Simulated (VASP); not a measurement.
The system is Sb.

```
Sb
1.0
     3.11550    0.00000    0.00000
     0.00000    3.11550    0.00000
     0.00000    0.00000    3.11550
Sb
1
Direct
  0.00000 0.00000 0.00000
```

This isn't the form of Sb at room conditions, which is rhombohedral.

* Program: VASP 6.6.1
* Task: relaxation of cell and atoms
* Functional: PBEsol
* Potentials or basis: VASP PAW PBE potentials, release 64 (Sb)
* Cutoff: 500 eV
* k mesh: 14 × 14 × 14
* Occupations: fermi-dirac, width 0.05 eV
* Spin: no spin polarisation

At the start: pressure -2.8 GPa; volume 30.24 Å³/atom.

Question: Where does the relaxation end?

Answer: Over 3 steps the energy falls by 13.6 meV/atom and the volume is 28.75 Å³/atom (-4.9 %); space group Pm-3m (No. 221, to 0.1 Å) before and after.

Step by step:
| step | energy change (eV) | largest force (eV/Å) | pressure (GPa) | volume (Å³) |
| --- | --- | --- | --- | --- |
| 1 | 0.0000 | 0.0000 | -2.78 | 30.24 |
| 2 | -0.0096 | 0.0000 | 1.74 | 28.00 |
| 3 | -0.0136 | 0.0000 | 0.00 | 28.75 |

Final structure:
```cif
data_structure
_symmetry_space_group_name_H-M 'P 1'
_symmetry_Int_Tables_number 1
_cell_length_a 3.0635
_cell_length_b 3.0635
_cell_length_c 3.0635
_cell_angle_alpha 90.000
_cell_angle_beta 90.000
_cell_angle_gamma 90.000
_cell_volume 28.75
loop_
_atom_site_label
_atom_site_type_symbol
_atom_site_fract_x
_atom_site_fract_y
_atom_site_fract_z
_atom_site_occupancy
Sb1 Sb 0.00000 0.00000 0.00000 1
```

Caveat: the PAW data sets were made with another functional, which shifts forces and pressure a little; an odd number of electrons without spin polarisation forces a metal; a magnetic or distorted state may lie lower.

The PBEsol cell relaxation behind this took 39 s of wall time on one MPI rank of Intel Xeon 8259CL. Launch command: `mpirun -np 1 vasp_std > vasp.out`. The host was shared, so the time is rough.
